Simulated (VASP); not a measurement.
# InGaP2 (P1) in VASP: single point with r2SCAN

Aim: the single point of InGaP2 with r2SCAN.

All numbers are computed with VASP 6.6.1; they aren't measurements. Logs are shortened: lines on timing, memory, paths and dates and some standing lists are left out, and cuts for length are marked.

## Step 1: The cell of the first run

The typed cell holds 16 atoms: a = 8.049 Å, b = 8.049 Å, c = 5.742 Å, α = 90.00°, β = 90.00°, γ = 90.00°.

## Step 2: Single point, r2SCAN

POSCAR reads:

```
InGaP2
1.0
    8.0494020000      0.0000000000      0.0000000000
    0.0000000000      8.0494020000      0.0000000000
    0.0000000000      0.0000000000      5.7416580000
Ga P In
4 8 4
Direct
   -0.0091721099      0.0070372930      0.0062926075
    0.0059701329      0.5025270200     -0.0028066806
    0.4993718788     -0.0010459162     -0.0007833974
    0.4987879845      0.4932093092     -0.0054341446
    0.0024232856      0.2560381504      0.2235497133
    0.2432721089     -0.0039390504      0.7841271633
    0.0032534094      0.7575622388      0.2389431763
    0.2520751231      0.4982903078      0.7603154002
    0.5005694833      0.2466585717      0.2286970070
    0.7491616147     -0.0066016084      0.7662063815
    0.4973687486      0.7470333821      0.2302366320
    0.7548675044      0.5033160227      0.7673692860
    0.2515452701      0.2483239128      0.4926014402
    0.2477967929      0.7540837195      0.5063741170
    0.7468701402      0.2507124132      0.4996110879
    0.7536031869      0.7527382779      0.4845091784
```

INCAR.step1 reads:

```
SYSTEM = InGaP2
PREC     = Accurate       ! precision mode
ENCUT    = 520            ! plane-wave cutoff, eV
ISMEAR   = -1             ! smearing method
SIGMA    = 0.02           ! smearing width, eV
LREAL    = Auto         
LASPH    = .True.         ! aspherical terms in the spheres
NELM     = 60             ! most SCF steps
NBANDS   = 86             ! bands
GGA      = PE             ! functional
ALGO     = Normal         ! electronic algorithm
EDIFF    = 1E-4           ! SCF threshold, eV
LWAVE    = .True.         ! write WAVECAR
LCHARG   = .False.        ! write CHGCAR
```

INCAR.step2 reads:

```
SYSTEM = InGaP2
PREC     = Accurate       ! precision mode
ENCUT    = 520            ! plane-wave cutoff, eV
EDIFF    = 1E-7           ! SCF threshold, eV
ISMEAR   = -1             ! smearing method
SIGMA    = 0.02           ! smearing width, eV
LREAL    = Auto         
LASPH    = .True.         ! aspherical terms in the spheres
NELM     = 60             ! most SCF steps
ALGO     = Normal         ! electronic algorithm
ISIF     = 2              ! what is computed and relaxed
LWAVE    = .False.        ! write WAVECAR
LCHARG   = .False.        ! write CHGCAR
METAGGA  = R2SCAN         ! meta-GGA
LMIXTAU  = .True.       
NBANDS   = 86             ! bands
ISTART   = 1
```

KPOINTS reads:

```
regular mesh
0
Gamma
  2 2 2
  0 0 0
```

Potentials or basis: VASP PAW PBE potentials, release 64 (Ga_d, P, In_d).

Command:

```sh
$ cat potpaw_PBE.64/Ga_d/POTCAR potpaw_PBE.64/P/POTCAR potpaw_PBE.64/In_d/POTCAR > POTCAR
$ cp INCAR.step1 INCAR
$ mpirun -np 1 vasp_std > vasp.out
$ cp INCAR.step2 INCAR
$ mpirun -np 1 vasp_std > vasp.out
```

OUTCAR:

```text
SYSTEM = InGaP2
   PREC = Accurate
   ENCUT = 520
   EDIFF = 1E-7
   ISMEAR = -1
   LREAL = Auto
   LASPH = .True.
   NELM = 60
   ISIF = 2
   METAGGA = R2SCAN
   ISTART = 1

 ion  position               nearest neighbor table
   1  0.991  0.007  0.006-   5 2.36  10 2.39   6 2.40   7 2.41
   2  0.006  0.503  0.997-   5 2.37   8 2.40  12 2.41   7 2.48
   3  0.499  0.999  0.999-   9 2.39   6 2.40  10 2.42  11 2.42
   4  0.499  0.493  0.995-   9 2.40   8 2.40  12 2.44  11 2.45
   5  0.002  0.256  0.224-   1 2.36   2 2.37  13 2.53  15 2.60
   6  0.243  0.996  0.784-   1 2.40   3 2.40  14 2.52  13 2.63
   7  0.003  0.758  0.239-   1 2.41  16 2.46   2 2.48  14 2.50
   8  0.252  0.498  0.760-   4 2.40   2 2.40  14 2.52  13 2.53
   9  0.501  0.247  0.229-   3 2.39   4 2.40  13 2.51  15 2.52
  10  0.749  0.993  0.766-   1 2.39   3 2.42  16 2.52  15 2.58
  11  0.497  0.747  0.230-   3 2.42   4 2.45  16 2.53  14 2.56
  12  0.755  0.503  0.767-   2 2.41   4 2.44  15 2.55  16 2.58
  13  0.252  0.248  0.493-   9 2.51   8 2.53   5 2.53   6 2.63  14 3.98  15 3.99
  14  0.248  0.754  0.506-   7 2.50   6 2.52   8 2.52  11 2.56  13 3.98  16 3.98
  15  0.747  0.251  0.500-   9 2.52  12 2.55  10 2.58   5 2.60  13 3.99  16 4.01
  16  0.754  0.753  0.485-   7 2.46  10 2.52  11 2.53  12 2.58  14 3.98  15 4.01

  LATTYP: Found a simple tetragonal cell.
 ALAT       =     8.0494020000
 C/A-ratio  =     0.7133024292

  Lattice vectors:

 A1 = (   8.0494020000,   0.0000000000,   0.0000000000)
 A2 = (   0.0000000000,   8.0494020000,   0.0000000000)
 A3 = (   0.0000000000,   0.0000000000,   5.7416580000)

Analysis of symmetry for initial positions (statically):
=====================================================================
 Subroutine PRICEL returns:
 Original cell was already a primitive cell.

 Routine SETGRP: Setting up the symmetry group for a
 simple tetragonal supercell.

 Subroutine GETGRP returns: Found  1 space group operations
 (whereof  1 operations were pure point group operations)
 out of a pool of 16 trial point group operations.

The static configuration has the point symmetry C_1 .

Analysis of symmetry for dynamics (positions and initial velocities):
=====================================================================
 Subroutine PRICEL returns:
 Original cell was already a primitive cell.

 Routine SETGRP: Setting up the symmetry group for a
 simple tetragonal supercell.

 Subroutine GETGRP returns: Found  1 space group operations
 (whereof  1 operations were pure point group operations)
 out of a pool of 16 trial point group operations.

The dynamic configuration has the point symmetry C_1 .

 Subroutine INISYM returns: Found  1 space group operations
 (whereof  1 operations are pure point group operations),
 and found     1 'primitive' translations

----------------------------------------------------------------------------------------

                                     Primitive cell

  volume of cell :     372.0185

  direct lattice vectors                    reciprocal lattice vectors
     8.049402000  0.000000000  0.000000000     0.124232831  0.000000000  0.000000000
     0.000000000  8.049402000  0.000000000     0.000000000  0.124232831  0.000000000
     0.000000000  0.000000000  5.741658000     0.000000000  0.000000000  0.174165720

  length of vectors
     8.049402000  8.049402000  5.741658000     0.124232831  0.124232831  0.174165720

  position of ions in fractional coordinates (direct lattice)
     0.990827890  0.007037293  0.006292608
     0.005970133  0.502527020  0.997193319
     0.499371879  0.998954084  0.999216603
     0.498787984  0.493209309  0.994565855
     0.002423286  0.256038150  0.223549713
     0.243272109  0.996060950  0.784127163
[... 8 lines left out ...]
     0.746870140  0.250712413  0.499611088
     0.753603187  0.752738278  0.484509178

  ion indices of the primitive-cell ions
   primitive index   ion index
                 1           1
                 2           2
                 3           3
                 4           4
                 5           5
                 6           6
[... 8 lines left out ...]
                15          15
                16          16

----------------------------------------------------------------------------------------

 KPOINTS: regular mesh

Automatic generation of k-mesh.
 Grid dimensions read from file:
 generate k-points for:    2    2    2

 Generating k-lattice:

  Cartesian coordinates                     Fractional coordinates (reciprocal lattice)
     0.062116416  0.000000000  0.000000000     0.500000000  0.000000000  0.000000000
     0.000000000  0.062116416  0.000000000     0.000000000  0.500000000  0.000000000
     0.000000000  0.000000000  0.087082860     0.000000000  0.000000000  0.500000000

  Length of vectors
     0.062116416  0.062116416  0.087082860

  Shift w.r.t. Gamma in fractional coordinates (k-lattice)
     0.000000000  0.000000000  0.000000000

 Subroutine IBZKPT returns following result:
 ===========================================

 Found      8 irreducible k-points:

 Following reciprocal coordinates:
            Coordinates               Weight
  0.000000  0.000000  0.000000      1.000000
  0.500000  0.000000  0.000000      1.000000
  0.000000  0.500000  0.000000      1.000000
  0.500000  0.500000  0.000000      1.000000
  0.000000  0.000000  0.500000      1.000000
  0.500000  0.000000  0.500000      1.000000
  0.000000  0.500000  0.500000      1.000000
  0.500000  0.500000  0.500000      1.000000
   k-points           NKPTS =      8   k-points in BZ     NKDIM =      8   number of bands    NBANDS=     86
   number of dos      NEDOS =    301   number of ions     NIONS =     16
   total plane-waves  NPLWV = 172800
   dimension x,y,z NGX =    60 NGY =   60 NGZ =   48
   dimension x,y,z NGXF=   120 NGYF=  120 NGZF=   96
   ions per type =               4   8   4
   NGX,Y,Z   is equivalent  to a cutoff of  12.39, 12.39, 13.90 a.u.
   NGXF,Y,Z  is equivalent  to a cutoff of  24.78, 24.78, 27.80 a.u.
 SYSTEM =  InGaP2
   PREC   = accura    normal or accurate (medium, high low for compatibility)
   ISTART =      1    job   : 0-new  1-cont  2-samecut
   ICHARG =      0    charge: 1-file 2-atom 10-const
   ISPIN  =      1    spin polarized calculation?
   LNONCOLLINEAR =      F non collinear calculations
   LSORBIT =      F    spin-orbit coupling
   LASPH  =      T    aspherical Exc in radial PAW
   ENCUT  =  520.0 eV  38.22 Ry    6.18 a.u.  14.97 14.97 10.68*2*pi/ulx,y,z
   NELM   =     60;   NELMIN=  2; NELMDL=  0     # of ELM steps
   EDIFF  = 0.1E-06   stopping-criterion for ELM
   LREAL  =      T    real-space projection
   EDIFFG = 0.1E-05   stopping-criterion for IOM
   NSW    =      0    number of steps for IOM
   IBRION =     -1    ionic relax: 0-MD 1-quasi-New 2-CG
   NFREE  =      0    steps in history (QN), initial steepest desc. (CG)
   ISIF   =      2    stress and relaxation
   ISYM   =      2    0-nonsym 1-usesym 2-fastsym
   POTIM  = 0.5000    time-step for ionic-motion
   TEBEG  =    0.0;   TEEND  =   0.0 temperature during run
   PSTRESS=    0.0 pullay stress
   NELECT =     144.0000    total number of electrons
   NUPDOWN=      -1.0000    fix difference up-down
   EMIN   =  10.00;   EMAX   =-10.00  energy-range for DOS
   EFERMI =   0.00;   METHOD = LEGACY
   ISMEAR =    -1;   SIGMA  =   0.02  broadening in eV -4-tet -1-fermi 0-gaus
   EFERMI_NEDOS =   21; number of points for ismear=-14 and -15
   IALGO  =     38    algorithm
   IMIX   =      4    mixing-type and parameters
     AMIX     =   0.40;   BMIX     =  1.00
     AMIX_MAG =   1.60;   BMIX_MAG =  1.00
  volume/ion in A,a.u.               =      23.25       156.91
  Fermi-wavevector in a.u.,A,eV,Ry     =   1.193093  2.254618 19.367484  1.423470
  Thomas-Fermi vector in A             =   2.329115
   LORBIT       =      0    0 simple, 1 ext, 2 COOP (PROOUT), +10 PAW based schemes
   METAGGA = R2SCAN    functional components
   LHFCALC =     F    Hartree Fock is set to
   AEXX    =    0.0000 exact exchange contribution
   IVDW    =     0    specifies the selected vdW correction
   LEPSILON=     F    determine dielectric tensor
   LRPA    =     F    only Hartree local field effects (RPA)
 non-spin polarized calculation
  energy-cutoff  :      520.00
  volume of cell :      372.02
 maximum number of plane-waves:     10056
 NGX is ok and might be reduce to    60
   NGX = 29   NGY = 29   NGZ = 21

 number of electron     144.0000013 magnetization

 Free energy of the ion-electron system (eV)
  ---------------------------------------------------
  ext. energy  EPLUGINS =         0.00000000
  ---------------------------------------------------
  free energy    TOTEN  =      -214.05251588 eV

  energy without entropy =     -214.05251588  energy(sigma->0) =     -214.05251588

 E-fermi :   5.0725     XC(G=0): -10.0732

 val. band max:        4.6334210267   @ k =   0.0000   0.0000   0.0000
 cond. band min:       5.8426406156   @ k =   0.0000   0.0000   0.0000
 fundamental gap:      1.2092195889
 Fermi energy:         5.0725022403

 k-point     1 :       0.0000    0.0000    0.0000
  band No.  band energies     occupation
      1     -10.5560      2.00000
      2     -10.5444      2.00000
      3     -10.5389      2.00000
      4     -10.5223      2.00000
      5     -10.5200      2.00000
      6     -10.4995      2.00000
[... 76 lines left out ...]
     83       8.5739      0.00000
     84       8.8492      0.00000

 k-point     2 :       0.5000    0.0000    0.0000
  band No.  band energies     occupation
      1     -10.5532      2.00000
      2     -10.5365      2.00000
      3     -10.5301      2.00000
      4     -10.5264      2.00000
      5     -10.5188      2.00000
      6     -10.5074      2.00000
[... 511 lines left out ...]
     83       9.0338      0.00000
     84       9.0632      0.00000

 k-point     8 :       0.5000    0.5000    0.5000
  band No.  band energies     occupation
      1     -10.5451      2.00000
      2     -10.5299      2.00000
      3     -10.5242      2.00000
      4     -10.5189      2.00000
      5     -10.5066      2.00000
      6     -10.4987      2.00000
[... 76 lines left out ...]
     83      10.0061      0.00000
     84      10.0227      0.00000
 [bands above 84 left out]

------------------------ aborting loop because EDIFF is reached ----------------------------------------

  FORCE on cell =-STRESS in cart. coord.  units (eV):
  Direction    XX          YY          ZZ          XY          YZ          ZX
  --------------------------------------------------------------------------------------
  -------------------------------------------------------------------------------------
  Total       -1.0351239     -2.7006958     -3.5098335     -0.0399508      0.6250685      0.2864096
  in kB       -4.4579827    -11.6311241    -15.1158489     -0.1720566      2.6919910      1.2334841
  external PRESSURE =     -10.4016519 kB  Pullay stress =       0.0000000 kB

 VOLUME and BASIS-vectors are now :
 -----------------------------------------------------------------------------
  energy-cutoff  :      520.00
  volume of cell :      372.02
      direct lattice vectors                 reciprocal lattice vectors
     8.049402000  0.000000000  0.000000000     0.124232831  0.000000000  0.000000000
     0.000000000  8.049402000  0.000000000     0.000000000  0.124232831  0.000000000
     0.000000000  0.000000000  5.741658000     0.000000000  0.000000000  0.174165720

 POSITION                                       TOTAL-FORCE (eV/Angst)
 -----------------------------------------------------------------------------------
      7.97557      0.05665      0.03613         0.241174     -0.271789     -0.143506
      0.04806      4.04504      5.72554        -0.162077      0.303208     -0.051260
      4.01964      8.04098      5.73716        -0.051133     -0.292426     -0.021481
      4.01495      3.97004      5.71046         0.230880      0.399510      0.007583
      0.01951      2.06095      1.28355        -0.377764     -0.074170      0.346972
      1.95819      8.01769      4.50219         0.214277      0.578643     -0.410608
[... 8 lines left out ...]
      6.01186      2.01809      2.86860         0.423939      0.017200      0.142217
      6.06605      6.05909      2.78189        -0.469964     -0.393209      0.525811
 -----------------------------------------------------------------------------------
    total drift:                               -0.049840      0.000734     -0.021459

  FREE ENERGIE OF THE ION-ELECTRON SYSTEM (eV)
  ---------------------------------------------------
  free  energy   TOTEN  =      -214.0525158844 eV

  energy  without entropy=     -214.0525158844  energy(sigma->0) =     -214.05251588
```

Wall time 29 min (1 thread of Oxide Virtual Turin-like, shared host); peak memory 0.5 GiB.

What came out:

```
Free energy            : -214.0525 eV
Pressure               : -1.0 GPa
Largest force          : 0.975 eV/Å
Band gap on the k mesh : 1.21 eV
```

Forces on the atoms (eV/Å):
```
Ga   0.241 -0.272 -0.144
Ga  -0.162  0.303 -0.051
Ga  -0.051 -0.292 -0.021
Ga   0.231  0.400  0.008
P   -0.378 -0.074  0.347
P    0.214  0.579 -0.411
P    0.127 -0.286 -0.923
P   -0.008 -0.039  0.336
P    0.080  0.027 -0.232
P   -0.188  0.480  0.129
P   -0.037 -0.007 -0.223
P   -0.211 -0.024  0.089
In  -0.186 -0.421  0.416
In   0.374  0.003  0.014
In   0.424  0.017  0.142
In  -0.470 -0.393  0.526
```

Caveat: the k points lie up to 0.55 Å⁻¹ apart; the atoms stand as in a frame of molecular dynamics; the PAW data sets were made with another functional, which shifts forces and pressure a little; spin-orbit coupling is left out, which moves the levels of the heavy elements. A k mesh can miss the band edges.
